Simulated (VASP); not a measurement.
Set up this calculation in VASP 6.6.1, as the native input.

- Task: single point
- Functional: HSE06
- Potentials or basis: VASP PAW PBE potentials, release 64 (Ba_sv, Ti_sv, O)
- Cutoff: 520 eV
- k mesh: 4 × 4 × 4
- Occupations: gaussian, width 0.01 eV
- Spin: no spin polarisation
- Dipole correction: no
- Grid for exact exchange (PRECFOCK): Fast
- Further INCAR settings: ALGO = Normal; EDIFF = 1e-07; NBANDS = 28
- Share of exact exchange: 0.25
- Screening parameter: 0.2079 1/Å

Crystal: BaTiO3.

```
Ba Ti O
1.0
     3.85288    0.00000    0.00000
     0.00000    3.85288    0.00000
     0.00000    0.00000    3.98960
Ba Ti O
1 1 3
Direct
  0.50000 0.50000 0.57796
  0.00000 0.00000 0.09101
  0.00000 0.50000 0.06534
  0.50000 0.00000 0.06534
  0.00000 0.00000 0.56034
```

This cell differs from its parent crystal: strain -3.0%.

These files were run (other wordings do the same):

POSCAR

```
BaTiO3
1.0
    3.8528794582      0.0000000000      0.0000000000
    0.0000000000      3.8528794582      0.0000000000
    0.0000000000      0.0000000000      3.9895963446
Ba Ti O
1 1 3
Direct
    0.5000000000      0.5000000000      0.5779587516
    0.0000000000      0.0000000000      0.0910127415
    0.0000000000      0.5000000000      0.0653441490
    0.5000000000      0.0000000000      0.0653441490
    0.0000000000      0.0000000000      0.5603371988
```

INCAR.step1

```
PREC = Accurate ; ENCUT = 520
EDIFF = 1E-5 ; ISMEAR = 0
SIGMA = 0.01 ; LREAL = False
LASPH = True ; NELM = 100
ALGO = Normal ; ISIF = 2
LWAVE = True ; NBANDS = 28
GGA = PE ; KPAR = 4
```

INCAR.step2

```
PREC = Accurate ; ENCUT = 520
EDIFF = 1E-7 ; ISMEAR = 0
SIGMA = 0.01 ; LREAL = False
LASPH = True ; NELM = 100
ALGO = Normal ; ISIF = 2
LWAVE = False ; LCHARG = True
GGA = PE ; LHFCALC = True
HFSCREEN = 0.2079 ; PRECFOCK = Fast
LVHAR = True ; NBANDS = 28
ISTART = 1 ; KPAR = 4
```

KPOINTS

```
regular mesh
0
Gamma
  4 4 4
```

Potentials or basis: VASP PAW PBE potentials, release 64 (Ba_sv, Ti_sv, O).

Command:

```bash
$ cat potpaw_PBE.64/Ba_sv/POTCAR potpaw_PBE.64/Ti_sv/POTCAR potpaw_PBE.64/O/POTCAR > POTCAR
$ cp INCAR.step1 INCAR
$ mpirun -np 4 vasp_std > vasp.out
$ cp INCAR.step2 INCAR
$ mpirun -np 4 vasp_std > vasp.out
```

Results of the run:

* Pressure: 16.4 GPa
* Largest force: 0.141 eV/Å
* Band gap on the k mesh: 3.37 eV (least direct gap 3.62 eV)

Caveat: the cell differs from its parent crystal (strain -3.0%); the stress differs along the axes, from 12 to 19 GPa; the PAW data sets were made with another functional, which shifts forces and pressure a little; spin-orbit coupling is left out, which moves the levels of the heavy elements.

Run time: 18 min on 4 MPI ranks on Oxide Virtual Turin-like Processor (shared host), peak memory 0.27 GiB a rank.
